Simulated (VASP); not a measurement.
A run of VASP 6.6.1 is set up as follows.

The input INCAR:

```
SYSTEM = AlN
  PREC = Accurate
  ENCUT = 520
  EDIFF = 1E-8
  ISMEAR = 0
  SIGMA = 0.01
  LREAL = .FALSE.
  LASPH = .TRUE.
  NELM = 80
  ALGO = Normal
  ISIF = 2
  LWAVE = .FALSE.
  LCHARG = .FALSE.
  METAGGA = R2SCAN
  LMIXTAU = .TRUE.
  LCALCEPS = .TRUE.
```

KPOINTS

```
Automatic mesh
0
G
  10 10 10
  0 0 0
```

The input POSCAR:

```
AlN
1.0
   -0.0305421262      2.0287036950      2.0287036950
    2.0287036950     -0.0305421262      2.0287036950
    2.0287036950      2.0287036950     -0.0305421262
Al N
1 1
Direct
    0.0000000000      0.0000000000      0.0000000000
    0.5000000000      0.5000000000      0.5000000000
```

Potentials or basis: VASP PAW PBE potentials, release 64 (Al, N).

The run is started by

```bash
$ cat potpaw_PBE.64/Al/POTCAR potpaw_PBE.64/N/POTCAR > POTCAR
$ mpirun -np 1 vasp_std > vasp.out
```

Estimate the electronic dielectric tensor (diagonal).

4.83.

Predict the Born charges (mean of the diagonal).

Al +2.97; N -2.97 e.

Predict the band gap on the k mesh.

4.89 eV (least direct gap 5.80 eV).

Electronic dielectric tensor:
```
 4.83 -0.04 -0.04
-0.04  4.83 -0.04
-0.04 -0.04  4.83
```

Caveat: the cell differs from its parent crystal (epitaxial 111 strain +2.0%); the structure was generated, so it needn't be the stable form of AlN. A k mesh can miss the band edges.

The VASP run behind this (2 atoms in its input) took 23 min on one MPI rank of AMD EPYC 9R45 (Zen 5). The host was shared with other jobs.
